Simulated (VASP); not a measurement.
# BP (R3m) in VASP: notebook, part 2 of 2

VASP 6.6.1. The steps go on from the part before.

## Step 3: Single point, HSE06 (epitaxial 111 strain +4.0%)

Contents of POSCAR:

```
BP
1.0
   -0.0703277357      2.2887205599      2.2887205599
    2.2887205599     -0.0703277357      2.2887205599
    2.2887205599      2.2887205599     -0.0703277357
B P
1 1
Direct
   -0.0009668948     -0.0009668948     -0.0009668948
    0.2509668948      0.2509668948      0.2509668948
```

Contents of INCAR.step1:

```
SYSTEM = BP
  PREC = Accurate
  ENCUT = 520
  EDIFF = 1E-5
  ISMEAR = 0
  SIGMA = 0.01
  LREAL = .False.
  LASPH = .True.
  NELM = 60
  ALGO = Normal
  ISIF = 2
  LWAVE = .True.
  LCHARG = .False.
  NBANDS = 11
  GGA = PE
```

Contents of INCAR.step2:

```
SYSTEM = BP
  PREC = Accurate
  ENCUT = 520
  EDIFF = 1E-6
  ISMEAR = 0
  SIGMA = 0.01
  LREAL = .False.
  LASPH = .True.
  NELM = 60
  ALGO = Normal
  ISIF = 2
  LWAVE = .False.
  LCHARG = .False.
  GGA = PE
  LHFCALC = .True.
  HFSCREEN = 0.2079
  PRECFOCK = Normal
  NBANDS = 11
  ISTART = 1
```

Contents of KPOINTS:

```
regular mesh
0
Gamma
  6 6 6
  0 0 0
```

Potentials or basis: VASP PAW PBE potentials, release 64 (B, P).

On the command line:

```console
> cat potpaw_PBE.64/B/POTCAR potpaw_PBE.64/P/POTCAR > POTCAR
> cp INCAR.step1 INCAR
> mpirun -np 1 vasp_std > vasp.out
> cp INCAR.step2 INCAR
> mpirun -np 1 vasp_std > vasp.out
```

OUTCAR:

```text
SYSTEM = BP
   PREC = Accurate
   ENCUT = 520
   EDIFF = 1E-6
   ISMEAR = 0
   LREAL = .False.
   LASPH = .True.
   NELM = 60
   ISIF = 2
   GGA = PE
   LHFCALC = .True.
   HFSCREEN = 0.2079
   PRECFOCK = Normal
   ISTART = 1

 ion  position               nearest neighbor table
   1  0.999  0.999  0.999-   2 1.97   2 2.03   2 2.03   2 2.03
   2  0.251  0.251  0.251-   1 1.97   1 2.03   1 2.03   1 2.03

  LATTYP: Found a trigonal (rhomboedric) cell.
 ALAT       =     3.2375036051
 COS(alpha) =     0.4690505898

  Lattice vectors:

 A1 = (  -0.0703277357,   2.2887205599,   2.2887205599)
 A2 = (   2.2887205599,  -0.0703277357,   2.2887205599)
 A3 = (   2.2887205599,   2.2887205599,  -0.0703277357)

Analysis of symmetry for initial positions (statically):
=====================================================================
 Subroutine PRICEL returns:
 Original cell was already a primitive cell.

 Routine SETGRP: Setting up the symmetry group for a
 trigonal (rhombohedral) supercell.

 Subroutine GETGRP returns: Found  6 space group operations
 (whereof  6 operations were pure point group operations)
 out of a pool of 12 trial point group operations.

The static configuration has the point symmetry C_3v.

Analysis of symmetry for dynamics (positions and initial velocities):
=====================================================================
 Subroutine PRICEL returns:
 Original cell was already a primitive cell.

 Routine SETGRP: Setting up the symmetry group for a
 trigonal (rhombohedral) supercell.

 Subroutine GETGRP returns: Found  6 space group operations
 (whereof  6 operations were pure point group operations)
 out of a pool of 12 trial point group operations.

The dynamic configuration has the point symmetry C_3v.

 Subroutine INISYM returns: Found  6 space group operations
 (whereof  6 operations are pure point group operations),
 and found     1 'primitive' translations

[... 121 lines left out ...]
   PRECFOCK=normal    Normal, Fast or Accurate (Low or Medium for compatibility)
   ENCUT4O =  -1.0   cutoff for four orbital integrals eV
   NKREDX  =     1    reduce k-point grid by
   NKREDY  =     1    reduce k-point grid by
   NKREDZ  =     1    reduce k-point grid by
   AEXX    =    0.2500 exact exchange contribution
   HFSCREEN=    0.2079 screening length (either q_TF or 0.3 A-1)
   HFSCREENC=   0.2079 screening length for correlation (either q_TF or 0.3 A-1)
   ENCUTFOCK=  -1.0 apply spherical cutoff to Coloumb kernel
   IVDW    =     0    specifies the selected vdW correction
   LEPSILON=     F    determine dielectric tensor
   LRPA    =     F    only Hartree local field effects (RPA)
 non-spin polarized calculation
 Gauss-broadening in eV      SIGMA  =   0.01
  energy-cutoff  :      520.00
  volume of cell :       25.08
 maximum number of plane-waves:       694
  NGX = 20; NGY = 20; NGZ = 20

 number of electron       8.0000001 magnetization

 Free energy of the ion-electron system (eV)
  ---------------------------------------------------
  ext. energy  EPLUGINS =         0.00000000
  ---------------------------------------------------
  free energy    TOTEN  =       -14.70687835 eV

  energy without entropy =      -14.70687835  energy(sigma->0) =      -14.70687835

 E-fermi :   6.4540     XC(G=0):  -8.7740

 val. band max:        6.3365519000   @ k =   0.0000   0.0000   0.0000
 cond. band min:       8.1839622791   @ k =   0.5000   0.5000  -0.0000
 fundamental gap:      1.8474103791
 Fermi energy:         6.4540029103

 k-point     1 :       0.0000    0.0000    0.0000
  band No.  band energies     occupation
      1     -10.2414      2.00000
      2       6.1127      2.00000
      3       6.1127      2.00000
      4       6.3366      2.00000
      5      10.1620      0.00000
      6      10.1620      0.00000
      7      10.7978      0.00000
      8      13.9441      0.00000
      9      18.3459      0.00000
     10      19.4382      0.00000
     11      19.4382      0.00000
[... 309 lines left out ...]
 k-point    24 :      -0.3333    0.5000    0.1667
  band No.  band energies     occupation
      1      -5.0776      2.00000
      2      -2.6332      2.00000
      3       0.7451      2.00000
      4       1.0068      2.00000
      5      10.7173      0.00000
      6      11.6716      0.00000
      7      15.9629      0.00000
      8      17.1305      0.00000
      9      20.1251      0.00000
     10      23.2702      0.00000
     11      23.4847      0.00000

 [... further k-points ...]
[... 5 lines left out ...]
  --------------------------------------------------------------------------------------
  -------------------------------------------------------------------------------------
  Total       -1.9040958     -1.9040958     -1.9040958      0.8160681      0.8160681      0.8160681
  in kB     -121.6262278   -121.6262278   -121.6262278     52.1272513     52.1272513     52.1272513
  external PRESSURE =    -121.6262278 kB  Pullay stress =       0.0000000 kB

 VOLUME and BASIS-vectors are now :
 -----------------------------------------------------------------------------
  energy-cutoff  :      520.00
  volume of cell :       25.08
      direct lattice vectors                 reciprocal lattice vectors
    -0.070327736  2.288720560  2.288720560    -0.208642672  0.215257085  0.215257085
     2.288720560 -0.070327736  2.288720560     0.215257085 -0.208642672  0.215257085
     2.288720560  2.288720560 -0.070327736     0.215257085  0.215257085 -0.208642672

 POSITION                                       TOTAL-FORCE (eV/Angst)
 -----------------------------------------------------------------------------------
      4.50276      4.50276      4.50276        -0.008401     -0.008401     -0.008401
      1.13114      1.13114      1.13114         0.008401      0.008401      0.008401
 -----------------------------------------------------------------------------------
    total drift:                               -0.000017     -0.000017     -0.000016

  FREE ENERGIE OF THE ION-ELECTRON SYSTEM (eV)
  ---------------------------------------------------
  free  energy   TOTEN  =       -14.7068783487 eV

  energy  without entropy=      -14.7068783487  energy(sigma->0) =      -14.70687835
```

OSZICAR.step1:

```text
N       E                     dE             d eps       ncg     rms          rms(c)
DAV:   1     0.920177501776E+01    0.92018E+01   -0.39063E+03   704   0.652E+02
DAV:   2    -0.127270438140E+02   -0.21929E+02   -0.21048E+02   952   0.104E+02
DAV:   3    -0.134039780713E+02   -0.67693E+00   -0.67543E+00   883   0.163E+01
DAV:   4    -0.134069936346E+02   -0.30156E-02   -0.30153E-02   798   0.130E+00
DAV:   5    -0.134070113113E+02   -0.17677E-04   -0.17676E-04   888   0.984E-02    0.652E+00
DAV:   6    -0.129103665861E+02    0.49664E+00   -0.12124E+00   800   0.457E+00    0.351E+00
DAV:   7    -0.128377276727E+02    0.72639E-01   -0.17403E-01   870   0.211E+00    0.126E+00
DAV:   8    -0.128307390024E+02    0.69887E-02   -0.24687E-02   840   0.883E-01    0.176E-01
DAV:   9    -0.128311035933E+02   -0.36459E-03   -0.82483E-04   823   0.184E-01    0.975E-02
DAV:  10    -0.128312868492E+02   -0.18326E-03   -0.24465E-04   800   0.982E-02    0.229E-02
DAV:  11    -0.128312973122E+02   -0.10463E-04   -0.10072E-05   870   0.219E-02    0.226E-02
DAV:  12    -0.128312992190E+02   -0.19068E-05   -0.28639E-06   429   0.102E-02
   1 F= -.12831299E+02 E0= -.12831299E+02  d E =-.109132E-11
```

Run time: 14 min. Hardware: 1 thread of Intel Xeon 6975P-C, shared host; peak memory 0.24 GiB.

What came out:

```yaml
Free_energy: -14.7069 eV
Pressure: -12.2 GPa
Largest_force: 0.015 eV/Å
Band_gap_on_the_k_mesh: 1.85 eV, indirect (least direct gap 3.83 eV)
```

Forces on the atoms (eV/Å):
```
B   -0.008 -0.008 -0.008
P    0.008  0.008  0.008
```

Stress tensor (GPa, compression positive):
```
-12.16   5.21   5.21
  5.21 -12.16   5.21
  5.21   5.21 -12.16
```

Levels at points of the mesh, in eV from the valence-band top:
```csv
k point,band 1,band 2,band 3,band 4,band 5,band 6,band 7,band 8,band 9
"(0.00, 0.00, 0.00)",-16.58,-0.22,-0.22,0.00,3.83,3.83,4.46,7.61,12.01
"(0.50, 0.00, 0.00)",-13.32,-9.61,-1.89,-1.85,4.32,5.36,5.91,11.08,14.95
"(0.50, 0.50, 0.00)",-11.58,-9.32,-4.62,-4.13,1.85,2.54,12.76,13.05,16.00
"(0.50, 0.50, 0.50)",-12.80,-9.60,-2.28,-2.28,3.52,5.28,5.28,10.61,15.49
```

Caveat: the cell differs from its parent crystal (epitaxial 111 strain +4.0%); the PAW data sets were made with another functional, which shifts forces and pressure a little.
